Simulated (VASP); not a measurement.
# LaPSe4 (P4/mmm) in VASP: relaxation of cell and atoms with PBE

Aim: the relaxation of cell and atoms of LaPSe4 with PBE.

All numbers are computed with VASP 6.6.1; they aren't measurements. Logs are shortened: lines on timing, memory, paths and dates and some standing lists are left out, and cuts for length are marked.

## Step 1: The cell of the first run

It takes space group P4/mmm (No. 123, tetragonal). Conventional cell: a = 4.255 Å, b = 4.255 Å, c = 7.334 Å, α = 90.00°, β = 90.00°, γ = 90.00°. Within 4.5 Å of La (site symmetry 4/mmm) lie 16 Se at 3.42 to 4.24 Å and 4 La at 4.26 Å. Within 2.7 Å of P (site symmetry 4/mmm) lie 6 Se at 2.03 to 2.13 Å. Se (site symmetry mmm) has 2 P at 2.13 Å within 2.8 Å. Within 2.7 Å of Se (site symmetry 4mm) lie 1 P at 2.03 Å.

The cell was generated, and may not be a known phase.

## Step 2: Relaxation of cell and atoms, PBE

File INCAR:

```
  PREC = Accurate
  ENCUT = 500
  EDIFF = 1E-7
  ISMEAR = 0
  SIGMA = 0.15
  LREAL = False
  LASPH = True
  NELM = 200
  ALGO = Normal
  ISIF = 3
  LWAVE = False
  LCHARG = False
  GGA = PE
  IBRION = 2
  NSW = 36
  EDIFFG = -0.08
  GGA_COMPAT = False
  NELMIN = 4
  LMAXMIX = 6
```

File KPOINTS:

```
Automatic mesh
0
Gamma
  3 3 2
```

File POSCAR:

```
LaPSe4
1.0
    4.2550952400      0.0000000000      0.0000000000
    0.0000000000      4.2550952400      0.0000000000
    0.0000000000      0.0000000000      7.3342412400
La P Se
1 1 4
Direct
    0.5000000000      0.5000000000      0.5000000000
    0.0000000000      0.0000000000      0.0000000000
    0.5000000000      0.0000000000      0.0000000000
    0.0000000000      0.5000000000      0.0000000000
    0.0000000000      0.0000000000      0.2770000100
    0.0000000000      0.0000000000      0.7229999900
```

Potentials or basis: VASP PAW PBE potentials, release 64 (La, P, Se).

Command:

```console
cat potpaw_PBE.64/La/POTCAR potpaw_PBE.64/P/POTCAR potpaw_PBE.64/Se/POTCAR > POTCAR
mpirun -np 1 vasp_std > vasp.out
```

OUTCAR:

```text
PREC = Accurate
   ENCUT = 500
   EDIFF = 1E-7
   ISMEAR = 0
   LREAL = False
   LASPH = True
   NELM = 200
   ISIF = 3
   GGA = PE
   IBRION = 2
   NSW = 36
   EDIFFG = -0.08
   NELMIN = 4

 ion  position               nearest neighbor table
   1  0.500  0.500  0.500-
   2  0.000  0.000  0.000-   5 2.03   6 2.03   3 2.13   4 2.13   4 2.13   3 2.13
   3  0.500  0.000  0.000-   2 2.13   2 2.13
   4  0.000  0.500  0.000-   2 2.13   2 2.13
   5  0.000  0.000  0.277-   2 2.03
   6  0.000  0.000  0.723-   2 2.03

  LATTYP: Found a simple tetragonal cell.
 ALAT       =     4.2550952400
 C/A-ratio  =     1.7236373868

  Lattice vectors:

 A1 = (   4.2550952400,   0.0000000000,   0.0000000000)
 A2 = (   0.0000000000,   4.2550952400,   0.0000000000)
 A3 = (   0.0000000000,   0.0000000000,   7.3342412400)

Analysis of symmetry for initial positions (statically):
=====================================================================
 Subroutine PRICEL returns:
 Original cell was already a primitive cell.

 Routine SETGRP: Setting up the symmetry group for a
 simple tetragonal supercell.

 Subroutine GETGRP returns: Found 16 space group operations
 (whereof 16 operations were pure point group operations)
 out of a pool of 16 trial point group operations.

The static configuration has the point symmetry D_4h.

Analysis of symmetry for dynamics (positions and initial velocities):
=====================================================================
 Subroutine PRICEL returns:
 Original cell was already a primitive cell.

 Routine SETGRP: Setting up the symmetry group for a
 simple tetragonal supercell.

 Subroutine GETGRP returns: Found 16 space group operations
 (whereof 16 operations were pure point group operations)
 out of a pool of 16 trial point group operations.

The dynamic configuration has the point symmetry D_4h.

 Subroutine INISYM returns: Found 16 space group operations
 (whereof 16 operations are pure point group operations),
 and found     1 'primitive' translations

----------------------------------------------------------------------------------------

                                     Primitive cell

  volume of cell :     132.7926

  direct lattice vectors                    reciprocal lattice vectors
     4.255095240  0.000000000  0.000000000     0.235012366  0.000000000  0.000000000
     0.000000000  4.255095240  0.000000000     0.000000000  0.235012366  0.000000000
     0.000000000  0.000000000  7.334241240     0.000000000  0.000000000  0.136346756

  length of vectors
     4.255095240  4.255095240  7.334241240     0.235012366  0.235012366  0.136346756

  position of ions in fractional coordinates (direct lattice)
     0.500000000  0.500000000  0.500000000
     0.000000000  0.000000000  0.000000000
     0.500000000  0.000000000  0.000000000
     0.000000000  0.500000000  0.000000000
     0.000000000  0.000000000  0.277000010
     0.000000000  0.000000000  0.722999990

  ion indices of the primitive-cell ions
   primitive index   ion index
                 1           1
                 2           2
                 3           3
                 4           4
                 5           5
                 6           6

----------------------------------------------------------------------------------------

 KPOINTS: Automatic mesh

Automatic generation of k-mesh.
 Grid dimensions read from file:
 generate k-points for:    3    3    2

 Generating k-lattice:

  Cartesian coordinates                     Fractional coordinates (reciprocal lattice)
     0.078337455  0.000000000  0.000000000     0.333333333  0.000000000  0.000000000
     0.000000000  0.078337455  0.000000000     0.000000000  0.333333333  0.000000000
     0.000000000  0.000000000  0.068173378     0.000000000  0.000000000  0.500000000

  Length of vectors
     0.078337455  0.078337455  0.068173378

  Shift w.r.t. Gamma in fractional coordinates (k-lattice)
     0.000000000  0.000000000  0.000000000

 Subroutine IBZKPT returns following result:
 ===========================================

 Found      6 irreducible k-points:

 Following reciprocal coordinates:
            Coordinates               Weight
  0.000000  0.000000  0.000000      1.000000
  0.333333  0.000000  0.000000      4.000000
  0.333333  0.333333  0.000000      4.000000
  0.000000  0.000000  0.500000      1.000000
  0.333333  0.000000  0.500000      4.000000
  0.333333  0.333333  0.500000      4.000000
   k-points           NKPTS =      6   k-points in BZ     NKDIM =      6   number of bands    NBANDS=     24
   number of dos      NEDOS =    301   number of ions     NIONS =      6
   total plane-waves  NPLWV =  55296
   dimension x,y,z NGX =    32 NGY =   32 NGZ =   54
   dimension x,y,z NGXF=    64 NGYF=   64 NGZF=  108
   ions per type =               1   1   4
   NGX,Y,Z   is equivalent  to a cutoff of  12.50, 12.50, 12.24 a.u.
   NGXF,Y,Z  is equivalent  to a cutoff of  25.00, 25.00, 24.48 a.u.
 SYSTEM =  unknown system
   PREC   = accura    normal or accurate (medium, high low for compatibility)
   ISTART =      0    job   : 0-new  1-cont  2-samecut
   ICHARG =      2    charge: 1-file 2-atom 10-const
   ISPIN  =      1    spin polarized calculation?
   LNONCOLLINEAR =      F non collinear calculations
   LSORBIT =      F    spin-orbit coupling
   LASPH  =      T    aspherical Exc in radial PAW
   ENCUT  =  500.0 eV  36.75 Ry    6.06 a.u.   7.76  7.76 13.37*2*pi/ulx,y,z
   NELM   =    200;   NELMIN=  4; NELMDL= -5     # of ELM steps
   EDIFF  = 0.1E-06   stopping-criterion for ELM
   LREAL  =      F    real-space projection
   EDIFFG = -.8E-01   stopping-criterion for IOM
   NSW    =     36    number of steps for IOM
   IBRION =      2    ionic relax: 0-MD 1-quasi-New 2-CG
   NFREE  =      1    steps in history (QN), initial steepest desc. (CG)
   ISIF   =      3    stress and relaxation
   ISYM   =      2    0-nonsym 1-usesym 2-fastsym
   POTIM  = 0.5000    time-step for ionic-motion
   TEBEG  =    0.0;   TEEND  =   0.0 temperature during run
   PSTRESS=    0.0 pullay stress
   NELECT =      40.0000    total number of electrons
   NUPDOWN=      -1.0000    fix difference up-down
   EMIN   =  10.00;   EMAX   =-10.00  energy-range for DOS
   EFERMI =   0.00;   METHOD = LEGACY
   ISMEAR =     0;   SIGMA  =   0.15  broadening in eV -4-tet -1-fermi 0-gaus
   EFERMI_NEDOS =   21; number of points for ismear=-14 and -15
   IALGO  =     38    algorithm
   IMIX   =      4    mixing-type and parameters
     AMIX     =   0.40;   BMIX     =  1.00
     AMIX_MAG =   1.60;   BMIX_MAG =  1.00
  volume/ion in A,a.u.               =      22.13       149.35
  Fermi-wavevector in a.u.,A,eV,Ry     =   1.097413  2.073811 16.385715  1.204316
  Thomas-Fermi vector in A             =   2.233773
   LORBIT       =      0    0 simple, 1 ext, 2 COOP (PROOUT), +10 PAW based schemes
   GGA     = PE    functional components
   LHFCALC =     F    Hartree Fock is set to
   AEXX    =    0.0000 exact exchange contribution
   IVDW    =     0    specifies the selected vdW correction
   LEPSILON=     F    determine dielectric tensor
   LRPA    =     F    only Hartree local field effects (RPA)
 conjugate gradient relaxation of ions
 non-spin polarized calculation
 Gauss-broadening in eV      SIGMA  =   0.15
  energy-cutoff  :      500.00
  volume of cell :      132.79
 maximum number of plane-waves:      3386
 NGX is ok and might be reduce to    32

--------------------------------------- Ionic step        1  -------------------------------------------

 number of electron      39.9999994 magnetization

 Free energy of the ion-electron system (eV)
  ---------------------------------------------------
  ext. energy  EPLUGINS =         0.00000000
  ---------------------------------------------------
  free energy    TOTEN  =       -21.49263124 eV

  energy without entropy =      -21.45426711  energy(sigma->0) =      -21.47344918

 E-fermi :   7.0929     XC(G=0): -10.0162

 val. band max:        7.0487450926   @ k =   0.3333   0.0000   0.0000
 cond. band min:       7.1062547376   @ k =   0.0000   0.0000   0.5000
 fundamental gap:      0.0575096450
 Fermi energy:         7.0929140920

 k-point     1 :       0.0000    0.0000    0.0000
  band No.  band energies     occupation
      1     -26.6952      2.00000
      2     -12.1820      2.00000
      3     -10.4447      2.00000
      4     -10.2036      2.00000
      5     -10.2036      2.00000
      6      -7.7646      2.00000
[... 388 lines left out ...]
  energy  without entropy=      -25.9957925091  energy(sigma->0) =      -26.01200358

--------------------------------------- Ionic step        7  -------------------------------------------

 number of electron      40.0000011 magnetization

 E-fermi :   4.6476     XC(G=0):  -9.1168

 val. band max:        4.6044062115   @ k =   0.3333   0.3333   0.0000
 cond. band min:       4.8863348738   @ k =   0.0000   0.0000   0.5000
 fundamental gap:      0.2819286623
 Fermi energy:         4.6476134004

 k-point     1 :       0.0000    0.0000    0.0000
  band No.  band energies     occupation
      1     -29.6311      2.00000
      2     -13.2100      2.00000
      3     -13.1902      2.00000
      4     -13.1902      2.00000
      5     -11.0241      2.00000
      6      -8.9046      2.00000
[... 188 lines left out ...]
  energy  without entropy=      -26.1399269153  energy(sigma->0) =      -26.15559515

--------------------------------------- Ionic step        8  -------------------------------------------

 number of electron      40.0000004 magnetization

 Free energy of the ion-electron system (eV)
  ---------------------------------------------------
  ext. energy  EPLUGINS =         0.00000000
  ---------------------------------------------------
  free energy    TOTEN  =       -26.17712643 eV

  energy without entropy =      -26.14667563  energy(sigma->0) =      -26.16190103

 E-fermi :   4.8193     XC(G=0):  -9.2018

 val. band max:        4.7812996439   @ k =   0.3333   0.3333   0.0000
 cond. band min:       5.0438557044   @ k =   0.0000   0.0000   0.5000
 fundamental gap:      0.2625560605
 Fermi energy:         4.8193048929

 k-point     1 :       0.0000    0.0000    0.0000
  band No.  band energies     occupation
      1     -29.3971      2.00000
      2     -12.9797      2.00000
      3     -12.9590      2.00000
      4     -12.9590      2.00000
      5     -10.9835      2.00000
      6      -8.8479      2.00000
[... 184 lines left out ...]
  FREE ENERGIE OF THE ION-ELECTRON SYSTEM (eV)
  ---------------------------------------------------
  free  energy   TOTEN  =       -26.1771264337 eV

  energy  without entropy=      -26.1466756336  energy(sigma->0) =      -26.16190103

 reached required accuracy - stopping structural energy minimisation
```

It took 9 min on 1 thread of Intel Xeon (Emerald Rapids), shared host; peak memory 0.25 GiB.

What came out:

| Quantity | Value |
| --- | --- |
| Free energy | -26.1771 eV |
| Relaxed volume | 26.93 Å³/atom |
| Relaxed cell | a = 4.633 Å, b = 4.633 Å, c = 7.526 Å, α = 90.00°, β = 90.00°, γ = 90.00° |
| Space group after relaxing (to 0.1 Å) | P4/mmm (No. 123) |
| Energy gained by relaxing | 780.7 meV/atom |
| Ionic steps | 8 |
| Pressure after relaxing | 0.4 GPa |
| Largest force after relaxing | 0.057 eV/Å |
| Band gap on the k mesh | zero (bands 20 and 21 overlap by 1.02 eV) |

Forces in eV/Å, atoms in the order of the input:
```
La   0.000  0.000  0.000
P    0.000  0.000  0.000
Se   0.000  0.000  0.000
Se   0.000  0.000  0.000
Se   0.000  0.000 -0.057
Se   0.000  0.000  0.057
```

Step by step:
| step | energy change (eV) | largest force (eV/Å) | pressure (GPa) | volume (Å³) |
| --- | --- | --- | --- | --- |
| 1 | 0.0000 | 9.3640 | 25.54 | 132.79 |
| 2 | -3.3562 | 1.0575 | -6.57 | 212.49 |
| 3 | -4.1670 | 1.1463 | -1.65 | 173.06 |
| 4 | -4.1673 | 1.1720 | -1.44 | 172.19 |
| 5 | -4.1663 | 1.1997 | -1.22 | 171.33 |
| 6 | -4.5356 | 0.8366 | -1.32 | 168.03 |
| 7 | -4.6786 | 0.1076 | -0.73 | 164.85 |
| 8 | -4.6845 | 0.0569 | 0.39 | 161.56 |

Final structure:
```cif
data_structure
_symmetry_space_group_name_H-M 'P 1'
_symmetry_Int_Tables_number 1
_cell_length_a 4.6333
_cell_length_b 4.6333
_cell_length_c 7.5259
_cell_angle_alpha 90.000
_cell_angle_beta 90.000
_cell_angle_gamma 90.000
_cell_volume 161.56
loop_
_atom_site_label
_atom_site_type_symbol
_atom_site_fract_x
_atom_site_fract_y
_atom_site_fract_z
_atom_site_occupancy
La1 La 0.50000 0.50000 0.50000 1
P1 P 0.00000 0.00000 0.00000 1
Se1 Se 0.50000 0.00000 0.00000 1
Se2 Se 0.00000 0.50000 0.00000 1
Se3 Se 0.00000 0.00000 0.32990 1
Se4 Se 0.00000 0.00000 0.67010 1
```

Caveat: the k points lie up to 0.45 Å⁻¹ apart in the final cell, too coarse for converged energies and pressures of a metal; the volume moved by over 15 % at a fixed basis, so the end points are rough; spin-orbit coupling is left out, which moves the levels of the heavy elements; the relaxation stopped at a loose force limit of 0.08 eV/Å, so its end isn't a converged minimum.

The gap in the log of VASP goes by the Fermi energy; the results here count the filled bands.